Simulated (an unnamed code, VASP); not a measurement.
**HfH2: VASP beside the unnamed code**

The input INCAR:

```
ALGO = Normal ; EDIFF = 1E-6
ENCUT = 520 ; ISIF = 2
ISMEAR = -1 ; LASPH = True
LCHARG = False ; LREAL = False
LWAVE = False ; NBANDS = 13
NELM = 100 ; PREC = Accurate
SIGMA = 0.03
```

Contents of KPOINTS:

```
k-points
0
Gamma
  12 12 12
```

File POSCAR:

```
HfH2
1.0
   -1.7035002431      1.7035002431      2.1359875100
    1.7035002431     -1.7035002431      2.1359875100
    1.7035002431      1.7035002431     -2.1359875100
Hf H
1 2
Direct
    0.0000000000      0.0000000000      0.0000000000
    0.7500000000      0.2500000000      0.5000000000
    0.2500000000      0.7500000000      0.5000000000
```

Input for the unnamed code:

```yaml
crystal:
  lattice:
    - [-1.7035002431, 1.7035002431, 2.13598751]
    - [1.7035002431, -1.7035002431, 2.13598751]
    - [1.7035002431, 1.7035002431, -2.13598751]
  atoms:
    - { symbol: Hf, position: [0.0, 0.0, 0.0] }
    - { symbol: H, position: [0.75, 0.25, 0.5] }
    - { symbol: H, position: [0.25, 0.75, 0.5] }
kpoints:
  mp_grid: { grid: [12, 12, 12] }
  band_path:
    path:
      - [0.0, 0.0, 0.0]
      - [0.0, 0.0, 0.5]
      - [0.25, 0.25, 0.25]
      - [0.0, 0.5, 0.0]
      - [0.0, 0.0, 0.0]
      - [0.5, 0.5, -0.5]
      - [0.4090109348, 0.5909890652, -0.4090109348]
      - [-0.4090109348, 0.4090109348, 0.4090109348]
      - [0.0, 0.0, 0.0]
    npoints: 5
scf:
  occupations: { method: fermi_dirac, width: 0.03 }
hamiltonian:
  xc: lda
  pseudopotentials: { kind: all_electron, lapw: { basis_error: 0.0005 } }
output:
  forces: true
  stress: true
  eigenvalues: true
```

Change from the starting cell: volume scaled by 0.94.

Alike in both runs: task single point; functional LDA; k mesh 12 × 12 × 12; occupations fermi-dirac, width 0.03 eV; no spin polarisation.

|  | VASP | unnamed code |
| --- | --- | --- |
| version | VASP 6.6.1 | unnamed code |
| potentials or method | VASP PAW LDA potentials, release 64 (Hf_pv, H), cutoff 520 eV | all-electron LAPW, scalar-relativistic |

|  | VASP | unnamed code | unnamed code less VASP |
| --- | --- | --- | --- |
| pressure (GPa) | 0.8 | 0.8 | +0.01 |
| traceless stress, the component that is largest in VASP (GPa) | -1.54 | -1.54 | 0.000 |

LDA's correlation is that of Perdew and Zunger in VASP and of Perdew and Wang (1992) in the unnamed code. The unnamed code ran all-electron here, and VASP with PAW potentials.

Spin-orbit coupling is off throughout.

Cost of the runs:

- unnamed code: 39 s of wall time on 1 thread of an Arm Neoverse V2, started by `dft run input.yaml --threads 1 --pin off --max-ram 4096MiB --backend cpu --events-out ev --progress --plain --runs-dir out`.

Each time is that of a single run on a shared host, so it is rough. A run may also have computed things that aren't shown. The unnamed code was a development build. These times show the scale of the cost.
